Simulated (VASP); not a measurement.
# LaMnIn (P-6m2) in VASP: notebook, part 2 of 2

VASP 6.6.1. The steps go on from the part before.

## Step 3: Relaxation of the atoms, PBE, collinear spin, ferromagnetic start

This run uses another cell than the first one, of 25.96 Å³/atom.

Contents of INCAR:

```
SYSTEM = LaMnIn
PREC = Accurate
ENCUT = 520
EDIFF = 1E-6
ISMEAR = -1
SIGMA = 0.05
LREAL = .False.
LASPH = .True.
NELM = 150
ALGO = Fast
ISIF = 2
LWAVE = .False.
LCHARG = .False.
ISPIN = 2
MAGMOM = 0 0 4
LORBIT = 11
LMAXMIX = 6
GGA = PE
IBRION = 2
NSW = 60
EDIFFG = -0.01
KPAR = 2
```

Contents of KPOINTS:

```
Automatic mesh
0
Gamma
  6 6 6
  0 0 0
```

Contents of POSCAR:

```
LaMnIn
1.0
    4.6852075701      0.0000000000      0.0000000000
   -2.3426037850      4.0575087777      0.0000000000
    0.0000000000      0.0000000000      4.0965590000
La In Mn
1 1 1
Direct
    0.0000000000      0.0000000000      0.0000000000
    0.3333333333      0.6666666667      0.5000000000
    0.6666666667      0.3333333333      0.5000000000
```

Potentials or basis: VASP PAW PBE potentials, release 64 (La, In_d, Mn_pv).

The run is started by

```bash
$ cat potpaw_PBE.64/La/POTCAR potpaw_PBE.64/In_d/POTCAR potpaw_PBE.64/Mn_pv/POTCAR > POTCAR
$ mpirun -np 2 vasp_std > vasp.out
```

OUTCAR:

```text
SYSTEM = LaMnIn
   PREC = Accurate
   ENCUT = 520
   EDIFF = 1E-6
   ISMEAR = -1
   LREAL = .False.
   LASPH = .True.
   NELM = 150
   ISIF = 2
   ISPIN = 2
   LORBIT = 11
   GGA = PE
   IBRION = 2
   NSW = 60
   EDIFFG = -0.01

 ion  position               nearest neighbor table
   1  0.000  0.000  0.000-   2 3.39   3 3.39   2 3.39   3 3.39   2 3.39   2 3.39   3 3.39   3 3.39
                             3 3.39   3 3.39   2 3.39   2 3.39
   2  0.333  0.667  0.500-   3 2.71   3 2.71   3 2.71   1 3.39   1 3.39   1 3.39   1 3.39   1 3.39
                             1 3.39
   3  0.667  0.333  0.500-   2 2.71   2 2.71   2 2.71   1 3.39   1 3.39   1 3.39   1 3.39   1 3.39
                             1 3.39

  LATTYP: Found a hexagonal cell.
 ALAT       =     4.6852075701
 C/A-ratio  =     0.8743601940

  Lattice vectors:

 A1 = (   4.6852075701,   0.0000000000,   0.0000000000)
 A2 = (  -2.3426037850,   4.0575087777,   0.0000000000)
 A3 = (   0.0000000000,   0.0000000000,   4.0965590000)

Analysis of symmetry for initial positions (statically):
=====================================================================
 Subroutine PRICEL returns:
 Original cell was already a primitive cell.

 Routine SETGRP: Setting up the symmetry group for a
 hexagonal supercell.

 Subroutine GETGRP returns: Found 12 space group operations
 (whereof 12 operations were pure point group operations)
 out of a pool of 24 trial point group operations.

The static configuration has the point symmetry D_3h.

Analysis of symmetry for dynamics (positions and initial velocities):
=====================================================================
 Subroutine PRICEL returns:
 Original cell was already a primitive cell.

 Routine SETGRP: Setting up the symmetry group for a
 hexagonal supercell.

 Subroutine GETGRP returns: Found 12 space group operations
 (whereof 12 operations were pure point group operations)
 out of a pool of 24 trial point group operations.

The dynamic configuration has the point symmetry D_3h.

Analysis of structural, dynamic, and magnetic symmetry:
=====================================================================
 Subroutine PRICEL returns:
 Original cell was already a primitive cell.

 Routine SETGRP: Setting up the symmetry group for a
 hexagonal supercell.

 Subroutine GETGRP returns: Found 12 space group operations
 (whereof 12 operations were pure point group operations)
 out of a pool of 24 trial point group operations.

The overall configuration has the point symmetry D_3h.

 Subroutine INISYM returns: Found 12 space group operations
 (whereof 12 operations are pure point group operations),
 and found     1 'primitive' translations

----------------------------------------------------------------------------------------

                                     Primitive cell

  volume of cell :      77.8767

  direct lattice vectors                    reciprocal lattice vectors
     4.685207570  0.000000000  0.000000000     0.213437715  0.123228322  0.000000000
    -2.342603785  4.057508778  0.000000000     0.000000000  0.246456645  0.000000000
     0.000000000  0.000000000  4.096559000     0.000000000  0.000000000  0.244107311

  length of vectors
     4.685207570  4.685207570  4.096559000     0.246456645  0.246456645  0.244107311

[... 78 lines left out ...]
   LSORBIT =      F    spin-orbit coupling
   LASPH  =      T    aspherical Exc in radial PAW
   ENCUT  =  520.0 eV  38.22 Ry    6.18 a.u.   8.71  8.71  7.62*2*pi/ulx,y,z
   NELM   =    150;   NELMIN=  2; NELMDL= -5     # of ELM steps
   EDIFF  = 0.1E-05   stopping-criterion for ELM
   LREAL  =      F    real-space projection
   EDIFFG = -.1E-01   stopping-criterion for IOM
   NSW    =     60    number of steps for IOM
   IBRION =      2    ionic relax: 0-MD 1-quasi-New 2-CG
   NFREE  =      1    steps in history (QN), initial steepest desc. (CG)
   ISIF   =      2    stress and relaxation
   ISYM   =      2    0-nonsym 1-usesym 2-fastsym
   POTIM  = 0.5000    time-step for ionic-motion
   TEBEG  =    0.0;   TEEND  =   0.0 temperature during run
   PSTRESS=    0.0 pullay stress
   NELECT =      37.0000    total number of electrons
   NUPDOWN=      -1.0000    fix difference up-down
   EMIN   =  10.00;   EMAX   =-10.00  energy-range for DOS
   EFERMI =   0.00;   METHOD = LEGACY
   ISMEAR =    -1;   SIGMA  =   0.05  broadening in eV -4-tet -1-fermi 0-gaus
   EFERMI_NEDOS =   21; number of points for ismear=-14 and -15
   IALGO  =     68    algorithm
   IMIX   =      4    mixing-type and parameters
     AMIX     =   0.40;   BMIX     =  1.00
     AMIX_MAG =   1.60;   BMIX_MAG =  1.00
  volume/ion in A,a.u.               =      25.96       175.18
  Fermi-wavevector in a.u.,A,eV,Ry     =   1.277437  2.414006 22.202611  1.631846
  Thomas-Fermi vector in A             =   2.410037
   LORBIT       =     11    0 simple, 1 ext, 2 COOP (PROOUT), +10 PAW based schemes
   GGA     = PE    functional components
   LHFCALC =     F    Hartree Fock is set to
   AEXX    =    0.0000 exact exchange contribution
   IVDW    =     0    specifies the selected vdW correction
   LEPSILON=     F    determine dielectric tensor
   LRPA    =     F    only Hartree local field effects (RPA)
 conjugate gradient relaxation of ions
 spin polarized calculation
 RMM-DIIS sequential band-by-band and
  energy-cutoff  :      520.00
  volume of cell :       77.88
 maximum number of plane-waves:      2123
 NGX is ok and might be reduce to    36

 number of electron      36.9999997 magnetization       3.2557662

 Free energy of the ion-electron system (eV)
  ---------------------------------------------------
  ext. energy  EPLUGINS =         0.00000000
  ---------------------------------------------------
  free energy    TOTEN  =       -16.66957010 eV

  energy without entropy =      -16.65042434  energy(sigma->0) =      -16.65999722

 E-fermi :   7.4796     XC(G=0): -10.2597

 val. band max:        7.4515863244   @ k =   0.3333   0.3333   0.5000
 cond. band min:       7.4918172547   @ k =   0.1667  -0.0000   0.5000
 fundamental gap:      0.0402309303
 Fermi energy:         7.4795898459

 spin component 1

 k-point     1 :       0.0000    0.0000    0.0000
  band No.  band energies     occupation
      1     -42.4826      1.00000
      2     -42.4826      1.00000
      3     -42.4353      1.00000
      4     -25.1170      1.00000
      5      -8.7969      1.00000
      6      -8.7969      1.00000
[... 637 lines left out ...]
     23       9.5104      0.00000
     24       9.6072      0.00000

 [... further k-points ...]

 spin component 2

 k-point     1 :       0.0000    0.0000    0.0000
  band No.  band energies     occupation
      1     -38.6621      1.00000
      2     -38.6621      1.00000
      3     -38.6130      1.00000
      4     -25.2083      1.00000
      5      -8.9242      1.00000
      6      -8.9242      1.00000
[... 637 lines left out ...]
     23       9.6349      0.00000
     24       9.6526      0.00000

 [... further k-points ...]
[... 5 lines left out ...]
  --------------------------------------------------------------------------------------
  -------------------------------------------------------------------------------------
  Total        1.4043939      1.4043939      0.2537131      0.0000000     -0.0000000      0.0000000
  in kB       28.8929573     28.8929573      5.2197043      0.0000000     -0.0000000      0.0000000
  external PRESSURE =      21.0018730 kB  Pullay stress =       0.0000000 kB

 VOLUME and BASIS-vectors are now :
 -----------------------------------------------------------------------------
  energy-cutoff  :      520.00
  volume of cell :       77.88
      direct lattice vectors                 reciprocal lattice vectors
     4.685207570  0.000000000  0.000000000     0.213437715  0.123228322  0.000000000
    -2.342603785  4.057508778  0.000000000     0.000000000  0.246456645  0.000000000
     0.000000000  0.000000000  4.096559000     0.000000000  0.000000000  0.244107311

 POSITION                                       TOTAL-FORCE (eV/Angst)
 -----------------------------------------------------------------------------------
      0.00000      0.00000      0.00000         0.000000      0.000000      0.000000
     -0.00000      2.70501      2.04828         0.000000      0.000000      0.000000
      2.34260      1.35250      2.04828        -0.000000      0.000000      0.000000
 -----------------------------------------------------------------------------------
    total drift:                                0.000000     -0.000000     -0.000000

  FREE ENERGIE OF THE ION-ELECTRON SYSTEM (eV)
  ---------------------------------------------------
  free  energy   TOTEN  =       -16.6695700965 eV

  energy  without entropy=      -16.6504243387  energy(sigma->0) =      -16.65999722

 reached required accuracy - stopping structural energy minimisation

 total charge

# of ion       s       p       d       f       tot
--------------------------------------------------
    1        2.027   5.635   0.728   0.101   8.491
    2        0.926   0.859   9.820   0.000  11.605
    3        0.344   6.183   4.946   0.000  11.473
--------------------------------------------------
tot          3.296  12.677  15.495   0.101  31.569

 magnetization (x)

# of ion       s       p       d       f       tot
--------------------------------------------------
    1       -0.004  -0.005  -0.161  -0.004  -0.175
    2       -0.008  -0.092   0.012   0.000  -0.088
    3        0.049   0.023   3.583   0.000   3.655
--------------------------------------------------
tot          0.037  -0.074   3.434  -0.004   3.392
```

OSZICAR:

```text
N       E                     dE             d eps       ncg     rms          rms(c)
DAV:   1     0.369945447101E+03    0.36995E+03   -0.17030E+04  2864   0.227E+03
DAV:   2     0.334315905787E+02   -0.33651E+03   -0.32963E+03  2952   0.457E+02
DAV:   3    -0.109195759074E+02   -0.44351E+02   -0.43716E+02  3136   0.186E+02
[... 39 lines left out ...]
RMM:  43    -0.166695665266E+02   -0.19937E-05   -0.29164E-05  2764   0.463E-02    0.175E-02
RMM:  44    -0.166695674849E+02   -0.95831E-06   -0.18475E-05  2708   0.436E-02    0.181E-02
RMM:  45    -0.166695687988E+02   -0.13139E-05   -0.21846E-05  2673   0.422E-02    0.182E-02
RMM:  46    -0.166695692327E+02   -0.43397E-06   -0.13029E-05  2647   0.418E-02    0.186E-02
RMM:  47    -0.166695700336E+02   -0.80089E-06   -0.16948E-05  2575   0.412E-02    0.191E-02
RMM:  48    -0.166695700965E+02   -0.62854E-07   -0.92929E-06  2581   0.391E-02
   1 F= -.16669570E+02 E0= -.16659997E+02  d E =-.166696E+02  mag=     3.2558
```

CONTCAR:

```text
LaMnIn
   1.00000000000000
     4.6852075701000002    0.0000000000000000    0.0000000000000000
    -2.3426037850000001    4.0575087776999998    0.0000000000000000
     0.0000000000000000    0.0000000000000000    4.0965590000000001
  La              In              Mn
     1     1     1
Direct
     0.0000000000000000    0.0000000000000000    0.0000000000000000
     0.3333333332999970    0.6666666667000030    0.5000000000000000
     0.6666666667000030    0.3333333332999970    0.5000000000000000

  0.00000000E+00  0.00000000E+00  0.00000000E+00
  0.00000000E+00  0.00000000E+00  0.00000000E+00
  0.00000000E+00  0.00000000E+00  0.00000000E+00
```

Wall time 97 s (2 MPI ranks of Intel Xeon 6975P-C (Granite Rapids), shared host); peak memory 0.31 GiB.

Results:

| Quantity | Value |
| --- | --- |
| Free energy | -16.6696 eV |
| Pressure after relaxing | 2.1 GPa |
| Net moment | 3.26 μB per cell |
| Site moments | La -0.17; In -0.09; Mn +3.65 μB |
| Valence electrons inside the program's atomic spheres | La 8.49; In 11.61; Mn 11.47 |

Final structure:
```
La In Mn
1.0
     4.68521    0.00000    0.00000
    -2.34260    4.05751    0.00000
     0.00000    0.00000    4.09656
La In Mn
1 1 1
Direct
  0.00000 0.00000 0.00000
  0.33333 0.66667 0.50000
  0.66667 0.33333 0.50000
```

Levels at points of the mesh, in eV from the Fermi level:
Spin up:
```tsv
k point	band 17	band 18	band 19	band 20	band 21	band 22	band 23	band 24
(0.00, 0.00, 0.00)	-2.49	-2.49	-0.06	-0.06	0.57	1.50	1.80	2.05
(0.50, 0.00, 0.00)	-2.56	-2.52	-2.34	0.25	0.52	1.04	1.96	2.03
(0.00, 0.00, 0.50)	-2.65	-2.65	-1.91	1.32	1.32	1.72	2.03	2.25
(0.50, 0.00, 0.50)	-2.51	-2.17	-1.70	-1.16	-0.63	0.36	2.03	2.06
```
Spin down:
| k point | band 15 | band 16 | band 17 | band 18 | band 19 | band 20 |
| --- | --- | --- | --- | --- | --- | --- |
| (0.00, 0.00, 0.00) | -1.22 | -1.20 | 0.61 | 0.61 | 0.82 | 0.84 |
| (0.50, 0.00, 0.00) | -1.19 | -0.18 | -0.11 | 0.44 | 0.48 | 0.93 |
| (0.00, 0.00, 0.50) | -1.25 | -1.25 | -0.15 | -0.15 | 1.47 | 1.49 |
| (0.50, 0.00, 0.50) | -1.80 | -1.13 | 0.10 | 0.53 | 0.53 | 0.55 |

Caveat: spin-orbit coupling is left out, which moves the levels of the heavy elements.

## Step 4: Single point, PBE, collinear spin, ferromagnetic start

Contents of INCAR:

```
PREC = Accurate ; ENCUT = 680
EDIFF = 1E-6 ; ISMEAR = -1
SIGMA = 0.05 ; LREAL = F
LASPH = T ; NELM = 200
ALGO = Normal ; ISIF = 2
LWAVE = F ; LCHARG = F
ISPIN = 2 ; MAGMOM = 0 0 6
LORBIT = 11 ; NUPDOWN = 6.0
LMAXMIX = 6 ; GGA = PE
NBANDS = 30 ; GGA_COMPAT = F
```

Contents of KPOINTS:

```
regular mesh
0
Gamma
  6 6 6
```

Contents of POSCAR:

```
LaMnIn
1.0
    4.5933407550      0.0000000000      0.0000000000
   -2.2966703775      3.9779497821      0.0000000000
    0.0000000000      0.0000000000      4.0965590000
La In Mn
1 1 1
Direct
    0.0000000000      0.0000000000      0.0000000000
    0.3333333333      0.6666666667      0.5000000000
    0.6666666667      0.3333333333      0.5000000000
```

Potentials or basis: VASP PAW PBE potentials, release 64 (La, In_d, Mn_sv).

The run is started by

```bash
$ cat potpaw_PBE.64/La/POTCAR potpaw_PBE.64/In_d/POTCAR potpaw_PBE.64/Mn_sv/POTCAR > POTCAR
$ mpirun -np 1 vasp_std > vasp.out
```

Run time: 2.7 min. Hardware: 1 thread of Intel Xeon Platinum 8488C (Sapphire Rapids), shared host; peak memory 0.39 GiB.

It converged, with:

```yaml
Free_energy: -15.8485 eV
Pressure: 8.4 GPa
Net_moment: 6.00 μB per cell
Site_moments: La +0.41; In +0.14; Mn +3.84 μB
Valence_electrons_inside_the_program's_atomic_spheres: La 8.56; In 11.65; Mn 12.83
```

Stress tensor (GPa, compression positive):
```
10.31  0.00  0.00
 0.00 10.31  0.00
 0.00  0.00  4.52
```

Caveat: the stress differs along the axes, from 5 to 10 GPa; spin-orbit coupling is left out, which moves the levels of the heavy elements; the total moment is fixed, so each spin has its own Fermi level and the state may be an excited one.

## Step 5: Summary

| task | potentials or basis | fixed moment (μB) | cell | cutoff (eV) | pressure (GPa) | moment (μB) |
| --- | --- | --- | --- | --- | --- | --- |
| single point | VASP PAW PBE potentials, release 64 (La, In_d, Mn_sv) | 4.0 | a = 4.593, b = 4.593, c = 4.097 Å, angles 90.0, 90.0, 120.0°, 3 atoms | 680 | 5.6 | 4.00 |
| relaxation of the atoms | VASP PAW PBE potentials, release 64 (La, In_d, Mn_pv) | - | atoms relaxed from a = 4.685, b = 4.685, c = 4.097 Å, angles 90.0, 90.0, 120.0°, 3 atoms | 520 | 2.1 | 3.26 |
| single point | VASP PAW PBE potentials, release 64 (La, In_d, Mn_sv) | 6.0 | a = 4.593, b = 4.593, c = 4.097 Å, angles 90.0, 90.0, 120.0°, 3 atoms | 680 | 8.4 | 6.00 |

Alike in all rows: level PBE; spin collinear, ferromagnetic start; k mesh 6 × 6 × 6; smearing fermi-dirac 0.05 eV.

Caveats: spin-orbit coupling is left out, which moves the levels of the heavy elements; the total moment is fixed, so each spin has its own Fermi level and the state may be an excited one (at least some runs); the stress differs along the axes, from 2 to 7 GPa (at least some runs); the stress differs along the axes, from 5 to 10 GPa (at least some runs).

Absolute energies hang on the potentials; compare differences alone.
